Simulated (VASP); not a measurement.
# La (Im-3m) in VASP: further runs

Runs on La. Level: RPBE. Tasks: single point, relaxation of cell and atoms.

Everything below comes from runs of VASP 6.6.1. Logs are shortened: lines on timing, memory, paths and dates and some standing lists are left out, and cuts for length are marked.

## Step 1: The cell of the first run

The structure is cubic, space group Im-3m (No. 229). The conventional cell has a = 4.472 Å, b = 4.472 Å, c = 4.472 Å, α = 90.00°, β = 90.00°, γ = 90.00°. Within 5.1 Å of La (site symmetry m-3m) lie 14 La at 3.87 to 4.47 Å.

This isn't the form of La at room conditions, which is double hcp.

## Step 2: Single point, RPBE (44.71 Å³/atom)

The input, INCAR:

```
PREC = Accurate
ENCUT = 520
EDIFF = 1E-7
ISMEAR = -1
SIGMA = 0.1
LREAL = False
LASPH = True
NELM = 80
ALGO = Normal
ISIF = 2
LWAVE = False
LCHARG = True
GGA = RP
LELF = True
LVHAR = True
NBANDS = 12
```

The input, KPOINTS:

```
Automatic mesh
0
Gamma
  12 12 12
```

The input, POSCAR:

```
La
1.0
   -2.2359389439      2.2359389439      2.2359389439
    2.2359389439     -2.2359389439      2.2359389439
    2.2359389439      2.2359389439     -2.2359389439
La
1
Direct
    0.0000000000      0.0000000000      0.0000000000
```

Potentials or basis: VASP PAW PBE potentials, release 64 (La).

Command:

```bash
> cat potpaw_PBE.64/La/POTCAR > POTCAR
> mpirun -np 1 vasp_std > vasp.out
```

OUTCAR:

```text
PREC = Accurate
   ENCUT = 520
   EDIFF = 1E-7
   ISMEAR = -1
   LREAL = False
   LASPH = True
   NELM = 80
   ISIF = 2
   GGA = RP

 ion  position               nearest neighbor table
   1  0.000  0.000  0.000-

  LATTYP: Found a body centered cubic cell.
 ALAT       =     4.4718778878

  Lattice vectors:

 A1 = (  -2.2359389439,   2.2359389439,   2.2359389439)
 A2 = (   2.2359389439,  -2.2359389439,   2.2359389439)
 A3 = (   2.2359389439,   2.2359389439,  -2.2359389439)

Analysis of symmetry for initial positions (statically):
=====================================================================
 Subroutine PRICEL returns:
 Original cell was already a primitive cell.

 Routine SETGRP: Setting up the symmetry group for a
 body centered cubic supercell.

 Subroutine GETGRP returns: Found 48 space group operations
 (whereof 48 operations were pure point group operations)
 out of a pool of 48 trial point group operations.

The static configuration has the point symmetry O_h .

Analysis of symmetry for dynamics (positions and initial velocities):
=====================================================================
 Subroutine PRICEL returns:
 Original cell was already a primitive cell.

 Routine SETGRP: Setting up the symmetry group for a
 body centered cubic supercell.

 Subroutine GETGRP returns: Found 48 space group operations
 (whereof 48 operations were pure point group operations)
 out of a pool of 48 trial point group operations.

The dynamic configuration has the point symmetry O_h .

 Subroutine INISYM returns: Found 48 space group operations
 (whereof 48 operations are pure point group operations),
 and found     1 'primitive' translations

----------------------------------------------------------------------------------------

                                     Primitive cell

  volume of cell :      44.7136

  direct lattice vectors                    reciprocal lattice vectors
    -2.235938944  2.235938944  2.235938944     0.000000000  0.223619702  0.223619702
     2.235938944 -2.235938944  2.235938944     0.223619702  0.000000000  0.223619702
     2.235938944  2.235938944 -2.235938944     0.223619702  0.223619702  0.000000000

  length of vectors
     3.872759853  3.872759853  3.872759853     0.316246015  0.316246015  0.316246015

  position of ions in fractional coordinates (direct lattice)
     0.000000000  0.000000000  0.000000000
[... 81 lines left out ...]
   NFREE  =      0    steps in history (QN), initial steepest desc. (CG)
   ISIF   =      2    stress and relaxation
   ISYM   =      2    0-nonsym 1-usesym 2-fastsym
   POTIM  = 0.5000    time-step for ionic-motion
   TEBEG  =    0.0;   TEEND  =   0.0 temperature during run
   PSTRESS=    0.0 pullay stress
   NELECT =      11.0000    total number of electrons
   NUPDOWN=      -1.0000    fix difference up-down
   EMIN   =  10.00;   EMAX   =-10.00  energy-range for DOS
   EFERMI =   0.00;   METHOD = LEGACY
   ISMEAR =    -1;   SIGMA  =   0.10  broadening in eV -4-tet -1-fermi 0-gaus
   EFERMI_NEDOS =   21; number of points for ismear=-14 and -15
   IALGO  =     38    algorithm
   IMIX   =      4    mixing-type and parameters
     AMIX     =   0.40;   BMIX     =  1.00
     AMIX_MAG =   1.60;   BMIX_MAG =  1.00
  volume/ion in A,a.u.               =      44.71       301.74
  Fermi-wavevector in a.u.,A,eV,Ry     =   1.025792  1.938465 14.316708  1.052248
  Thomas-Fermi vector in A             =   2.159650
   LORBIT       =      0    0 simple, 1 ext, 2 COOP (PROOUT), +10 PAW based schemes
   GGA     = RP    functional components
   LHFCALC =     F    Hartree Fock is set to
   AEXX    =    0.0000 exact exchange contribution
   IVDW    =     0    specifies the selected vdW correction
   LEPSILON=     F    determine dielectric tensor
   LRPA    =     F    only Hartree local field effects (RPA)
 non-spin polarized calculation
  energy-cutoff  :      520.00
  volume of cell :       44.71
 maximum number of plane-waves:      1264
 NGX is ok and might be reduce to    30

 number of electron      11.0000002 magnetization

 Free energy of the ion-electron system (eV)
  ---------------------------------------------------
  ext. energy  EPLUGINS =         0.00000000
  ---------------------------------------------------
  free energy    TOTEN  =        -4.43715240 eV

  energy without entropy =       -4.34150463  energy(sigma->0) =       -4.38932851

 E-fermi :   6.3588     XC(G=0):  -8.7474

 val. band max:        6.3540076889   @ k =   0.3333   0.1667   0.0000
 cond. band min:       6.3595561124   @ k =   0.4167   0.0000   0.0000
 fundamental gap:      0.0055484235
 Fermi energy:         6.3587668072

 k-point     1 :       0.0000    0.0000    0.0000
  band No.  band energies     occupation
      1     -26.9047      2.00000
      2     -10.1696      2.00000
      3     -10.1696      2.00000
      4     -10.1696      2.00000
      5       3.1176      2.00000
      6       7.5484      0.00001
      7       7.5484      0.00001
      8       7.5484      0.00001
      9       7.6566      0.00000
     10       7.6566      0.00000
     11       7.6566      0.00000
     12       8.0381      0.00000
[... 331 lines left out ...]
 k-point    24 :       0.4167    0.0833    0.0833
  band No.  band energies     occupation
      1     -26.8062      2.00000
      2     -10.8964      2.00000
      3     -10.4558      2.00000
      4     -10.2289      2.00000
      5       5.1291      1.99999
      6       6.2491      1.49910
      7       7.4269      0.00005
      8       7.6411      0.00001
      9       7.7554      0.00000
     10       7.8932      0.00000
     11       7.9491      0.00000
     12       8.0044      0.00000

 [... further k-points ...]

------------------------ aborting loop because EDIFF is reached ----------------------------------------

  FORCE on cell =-STRESS in cart. coord.  units (eV):
  Direction    XX          YY          ZZ          XY          YZ          ZX
  --------------------------------------------------------------------------------------
  -------------------------------------------------------------------------------------
  Total       -0.6485013     -0.6485013     -0.6485013      0.0000000     -0.0000000      0.0000000
  in kB      -23.2370838    -23.2370838    -23.2370838      0.0000000     -0.0000000      0.0000000
  external PRESSURE =     -23.2370838 kB  Pullay stress =       0.0000000 kB

 VOLUME and BASIS-vectors are now :
 -----------------------------------------------------------------------------
  energy-cutoff  :      520.00
  volume of cell :       44.71
      direct lattice vectors                 reciprocal lattice vectors
    -2.235938944  2.235938944  2.235938944     0.000000000  0.223619702  0.223619702
     2.235938944 -2.235938944  2.235938944     0.223619702  0.000000000  0.223619702
     2.235938944  2.235938944 -2.235938944     0.223619702  0.223619702  0.000000000

 POSITION                                       TOTAL-FORCE (eV/Angst)
 -----------------------------------------------------------------------------------
      0.00000      0.00000      0.00000         0.000000      0.000000     -0.000000
 -----------------------------------------------------------------------------------
    total drift:                               -0.000000     -0.000000      0.000000

  FREE ENERGIE OF THE ION-ELECTRON SYSTEM (eV)
  ---------------------------------------------------
  free  energy   TOTEN  =        -4.4371523976 eV

  energy  without entropy=       -4.3415046276  energy(sigma->0) =       -4.38932851
```

OSZICAR:

```text
N       E                     dE             d eps       ncg     rms          rms(c)
DAV:   1     0.103584755950E+03    0.10358E+03   -0.37594E+03  1736   0.111E+03
DAV:   2     0.297057207716E+01   -0.10061E+03   -0.96722E+02  2272   0.174E+02
DAV:   3    -0.391790784812E+01   -0.68885E+01   -0.66373E+01  2268   0.770E+01
DAV:   4    -0.439199820895E+01   -0.47409E+00   -0.45617E+00  3292   0.140E+01
DAV:   5    -0.440530312259E+01   -0.13305E-01   -0.13246E-01  2760   0.250E+00    0.173E+00
DAV:   6    -0.440863134415E+01   -0.33282E-02   -0.19964E-02  3128   0.119E+00    0.111E+00
DAV:   7    -0.443639756040E+01   -0.27766E-01   -0.17810E-01  2296   0.319E+00    0.325E-01
DAV:   8    -0.443377448682E+01    0.26231E-02   -0.84901E-03  3200   0.769E-01    0.411E-01
DAV:   9    -0.443856254037E+01   -0.47881E-02   -0.63986E-03  2612   0.543E-01    0.347E-01
DAV:  10    -0.443734144799E+01    0.12211E-02   -0.64770E-03  3288   0.891E-01    0.855E-02
DAV:  11    -0.443739130647E+01   -0.49858E-04   -0.25499E-04  2856   0.894E-02    0.890E-02
DAV:  12    -0.443714646799E+01    0.24484E-03   -0.17860E-04  2912   0.144E-01    0.567E-02
DAV:  13    -0.443715346123E+01   -0.69932E-05   -0.64231E-05  3084   0.595E-02    0.250E-02
DAV:  14    -0.443715585224E+01   -0.23910E-05   -0.52123E-06  3136   0.236E-02    0.169E-02
DAV:  15    -0.443715239417E+01    0.34581E-05   -0.64951E-06  3356   0.197E-02    0.725E-03
DAV:  16    -0.443715244095E+01   -0.46779E-07   -0.18923E-06  3416   0.883E-03    0.369E-03
DAV:  17    -0.443715239756E+01    0.43393E-07   -0.23694E-07  2612   0.460E-03
   1 F= -.44371524E+01 E0= -.43893285E+01  d E =-.956478E-01
```

stdout:

```text
POSCAR found type information on POSCAR La
 POSCAR found :  1 types and       1 ions
 scaLAPACK will be used
 -----------------------------------------------------------------------------
|                                                                             |
|                                                                             |
|     You enforced a specific xc type in the INCAR file but a different       |
|     I HOPE YOU KNOW WHAT YOU ARE DOING!                                     |
|                                                                             |
 -----------------------------------------------------------------------------

 LDA part: xc-table for (Slater+PW92), standard interpolation
 POSCAR, INCAR and KPOINTS ok, starting setup
 FFT: planning ... GRIDC
 FFT: planning ... GRID_SOFT
 FFT: planning ... GRID
 WAVECAR not read
 entering main loop
```

Run time: 97 s. Hardware: 1 thread of Intel Xeon Platinum 8259CL at 2.50GHz (Skylake/Cascade Lake), shared host; peak memory 0.2 GiB.

Results:

| Item | Value |
| --- | --- |
| Free energy | -4.4372 eV |
| Pressure | -2.3 GPa |
| Band gap on the k mesh | zero (an odd number of electrons rules out a gap without spin polarisation) |

Levels at points of the mesh, in eV from the Fermi level:
| k point | band 3 | band 4 | band 5 | band 6 | band 7 | band 8 |
| --- | --- | --- | --- | --- | --- | --- |
| (0.00, 0.00, 0.00) | -16.53 | -16.53 | -3.24 | 1.19 | 1.19 | 1.19 |
| (0.50, 0.00, 0.00) | -16.78 | -16.54 | -1.58 | -0.06 | 1.14 | 1.19 |
| (0.50, 0.50, 0.50) | -17.06 | -17.06 | -1.44 | -1.44 | 1.27 | 1.36 |

Caveat: the PAW data sets were made with another functional, which shifts forces and pressure a little; spin-orbit coupling is left out, which moves the levels of the heavy elements.

## Step 3: Relaxation of cell and atoms, RPBE

This run uses another cell than the first one, of 37.42 Å³/atom.

The input, INCAR:

```
SYSTEM = La
PREC = Accurate ; ENCUT = 600
EDIFF = 1E-6 ; ISMEAR = -1
SIGMA = 0.1 ; LREAL = .FALSE.
LASPH = .TRUE. ; NELM = 100
ALGO = Normal ; ISIF = 3
LWAVE = .FALSE. ; LCHARG = .FALSE.
GGA = RP ; IBRION = 2
NSW = 80 ; EDIFFG = -0.01
```

The input, KPOINTS:

```
regular mesh
0
G
  11 11 11
  0 0 0
```

The input, POSCAR:

```
La
1.0
   -2.1069968026      2.1069968026      2.1069968026
    2.1069968026     -2.1069968026      2.1069968026
    2.1069968026      2.1069968026     -2.1069968026
La
1
Direct
    0.0000000000      0.0000000000      0.0000000000
```

Potentials or basis: VASP PAW PBE potentials, release 64 (La).

Command:

```bash
> cat potpaw_PBE.64/La/POTCAR > POTCAR
> mpirun -np 1 vasp_std > vasp.out
```

Run time: 2.3 min. Hardware: 1 thread of Intel Xeon Platinum 8259CL at 2.50GHz (Skylake/Cascade Lake), shared host; peak memory 0.2 GiB.

The run converged. Its results:

* Free energy: -4.4731 eV
* Relaxed volume: 40.04 Å³/atom
* Relaxed cell: a = 3.733 Å, b = 3.733 Å, c = 3.733 Å, α = 109.47°, β = 109.47°, γ = 109.47°
* Space group after relaxing (to 0.1 Å): Im-3m (No. 229)
* Energy gained by relaxing: 13.4 meV/atom
* Ionic steps: 3
* Pressure after relaxing: 0.0 GPa
* Band gap on the k mesh: zero (an odd number of electrons rules out a gap without spin polarisation)

Step by step:
```csv
step,energy change (eV),largest force (eV/Å),pressure (GPa),volume (Å³)
1,0.0000,0.0000,1.73,37.42
2,-0.0132,0.0000,0.23,39.64
3,-0.0134,0.0000,-0.02,40.04
```

Final structure:
```yaml
crystal:
  lattice:
    - [-2.15508, 2.15508, 2.15508]
    - [2.15508, -2.15508, 2.15508]
    - [2.15508, 2.15508, -2.15508]
  atoms:
    - { symbol: La, position: [0.00000, 0.00000, 0.00000] }
```

Levels at points of the mesh, in eV from the Fermi level:
| k point | band 2 | band 3 | band 4 | band 5 | band 6 | band 7 | band 8 | band 9 |
| --- | --- | --- | --- | --- | --- | --- | --- | --- |
| (0.00, 0.00, 0.00) | -16.17 | -16.17 | -16.17 | -3.23 | 1.38 | 1.38 | 1.38 | 1.42 |

Caveat: the PAW data sets were made with another functional, which shifts forces and pressure a little; spin-orbit coupling is left out, which moves the levels of the heavy elements.

## Step 4: Single point, RPBE

This run uses another cell than the first one, of 39.92 Å³/atom.

The input, INCAR:

```
ALGO = Normal ; EDIFF = 1E-7
ENCUT = 520 ; GGA = RP
ISIF = 2 ; ISMEAR = -1
LASPH = True ; LCHARG = False
LREAL = False ; LWAVE = False
NBANDS = 12 ; NELM = 80
PREC = Accurate ; SIGMA = 0.1
```

The input, KPOINTS:

```
k-points
0
Gamma
  17 17 17
```

The input, POSCAR:

```
La
1.0
   -2.1530490936      2.1530490936      2.1530490936
    2.1530490936     -2.1530490936      2.1530490936
    2.1530490936      2.1530490936     -2.1530490936
La
1
Direct
    0.0000000000      0.0000000000      0.0000000000
```

Command:

```bash
> cat potpaw_PBE.64/La/POTCAR > POTCAR
> mpirun -np 1 vasp_std > vasp.out
```

Wall time 2.5 min (1 thread of Intel Xeon Platinum 8259CL at 2.50GHz (Skylake/Cascade Lake), shared host); peak memory 0.24 GiB.

The run converged. Its results:

| Property | Result |
| --- | --- |
| Free energy | -4.4734 eV |
| Pressure | 0.0 GPa |
| Band gap on the k mesh | zero (an odd number of electrons rules out a gap without spin polarisation) |

Levels at points of the mesh, in eV from the Fermi level:
| k point | band 3 | band 4 | band 5 | band 6 | band 7 | band 8 |
| --- | --- | --- | --- | --- | --- | --- |
| (0.00, 0.00, 0.00) | -16.16 | -16.16 | -3.23 | 1.39 | 1.39 | 1.39 |

Caveat: the PAW data sets were made with another functional, which shifts forces and pressure a little; spin-orbit coupling is left out, which moves the levels of the heavy elements.

## Step 5: Summary

| task | cell | k mesh | cutoff (eV) | gap on the mesh (eV) | pressure (GPa) |
| --- | --- | --- | --- | --- | --- |
| single point | a = 3.873 Å, angles 109.5°, 1 atom | 12 × 12 × 12 | 520 | none | -2.3 |
| relaxation of cell and atoms | relaxed from a = 3.649 Å, angles 109.5°, 1 atom | 11 × 11 × 11 | 600 | none | 0.0 |
| single point | a = 3.729 Å, angles 109.5°, 1 atom | 17 × 17 × 17 | 520 | none | 0.0 |

Alike in all rows: level RPBE; potentials or basis VASP PAW PBE potentials, release 64 (La); no spin polarisation; smearing fermi-dirac 0.1 eV.

Caveats: the PAW data sets were made with another functional, which shifts forces and pressure a little; spin-orbit coupling is left out, which moves the levels of the heavy elements.

Total energies depend on the potentials used, so only differences within one code and one set of settings carry meaning.
